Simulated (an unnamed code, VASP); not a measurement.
**AlCl in VASP and in the unnamed code**

```
Al Cl
1.0
     0.00000    2.84863    2.84863
     2.84863    0.00000    2.84863
     2.84863    2.84863    0.00000
Al Cl
1 1
Direct
  0.50000 0.50000 0.50000
  0.00000 0.00000 0.00000
```

Alike in both runs: task single point; functional PBE; k mesh 5 × 5 × 5; occupations fermi-dirac, width 0.03 eV; no spin polarisation.

|  | VASP | unnamed code |
| --- | --- | --- |
| version | VASP 6.6.1 | unnamed code |
| potentials or method | VASP PAW PBE potentials, release 64 (Al, Cl), cutoff 500 eV | all-electron LAPW, scalar-relativistic |

|  | VASP | unnamed code | unnamed code less VASP |
| --- | --- | --- | --- |
| gap on the k mesh at the Fermi level (eV) | 1.59 | 1.59 | -0.003 |
| least direct gap on the mesh (eV) | 1.69 | 1.68 | -0.001 |
| pressure (GPa) | 5.3 | 5.3 | 0.00 |

The unnamed code ran all-electron here, and VASP with PAW potentials.

Run times:

|  | VASP | unnamed code |
| --- | --- | --- |
| wall time | not given | 1.5 s |
| run on | 1 core | 1 thread |
| processor | AMD EPYC 7R43 (Zen 3) | Arm Neoverse V1 |
| launch command | `mpirun -np 1 vasp_std > vasp.out` | `dft run input.yaml --threads 1 --pin off --max-ram 3072MiB --backend cpu --events-out ev --progress --plain --runs-dir out` |

Each time is that of a single run on a host shared with other jobs, which can slow it. A time includes anything else that the run computed. The unnamed code was a development build. These times show the scale of the cost.
